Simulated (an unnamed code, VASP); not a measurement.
## F: VASP beside the unnamed code

Contents of INCAR:

```
SYSTEM = F
PREC = Accurate ; ENCUT = 520
EDIFF = 1E-6 ; ISMEAR = 0
SIGMA = 0.05 ; LREAL = .FALSE.
LASPH = .TRUE. ; NELM = 60
ALGO = Normal ; ISIF = 2
LWAVE = .FALSE. ; LCHARG = .TRUE.
GGA = PS ; LELF = .TRUE.
LVHAR = .TRUE. ; NBANDS = 22
```

File KPOINTS:

```
Automatic mesh
0
G
  6 6 4
  0 0 0
```

File POSCAR:

```
F
1.0
    3.6994233100     -1.9977654550      0.0000000000
    3.6994233100      1.9977654550      0.0000000000
    0.0000000000      0.0000000000      6.3757260000
F
4
Direct
    0.9125420000      0.0874580000      0.0960130000
    0.5874580000      0.4125420000      0.5960130000
    0.4125420000      0.5874580000      0.4039870000
    0.0874580000      0.9125420000      0.9039870000
```

Input for the unnamed code:

```yaml
crystal:
  lattice:
    - [3.69942331, -1.997765455, 0.0]
    - [3.69942331, 1.997765455, 0.0]
    - [0.0, 0.0, 6.375726]
  atoms:
    - { symbol: F, position: [0.912542, 0.087458, 0.096013] }
    - { symbol: F, position: [0.587458, 0.412542, 0.596013] }
    - { symbol: F, position: [0.412542, 0.587458, 0.403987] }
    - { symbol: F, position: [0.087458, 0.912542, 0.903987] }
basis:
  ecutwfc: 420
kpoints:
  mp_grid: { grid: [6, 6, 4] }
hamiltonian:
  xc: pbesol
scf:
  occupations: { method: gaussian, width: 0.05 }
output:
  forces: true
  stress: true
  eigenvalues: true
```

Change from the starting cell: strain +0.0450 x Voigt [1, -1, 0, 0, 0, 0], atoms carried along.

Alike in both runs: task single point; functional PBEsol; k mesh 6 × 6 × 4; occupations gaussian, width 0.05 eV; no spin polarisation.

|  | VASP | unnamed code |
| --- | --- | --- |
| version | VASP 6.6.1 | unnamed code |
| potentials or method | VASP PAW PBE potentials, release 64 (F) | scalar-relativistic, plane waves, PAW |
| plane-wave cutoff (eV) | 520 | 420 |
| valence electrons in the cell | 28 | 28 |

```tsv
	VASP	unnamed code	unnamed code less VASP
gap on the k mesh at the Fermi level (eV)	3.19	3.26	+0.072
least direct gap on the mesh (eV)	3.19	3.26	+0.072
pressure (GPa)	-0.2	-0.5	-0.28
traceless stress, the component that is largest in VASP (GPa)	0.38	-0.48	-0.862
rms of the force components (eV/Å)	0.073	0.167	+0.0934
```

VASP's potentials were made for PBE, not for PBEsol. Atom by atom the forces differ by 0.240 eV/Å (rms over components). One of these differences is far larger than is usual between the two programs; its cause wasn't traced. The functional is the same, so the differences come from potentials, cutoffs and numerics.
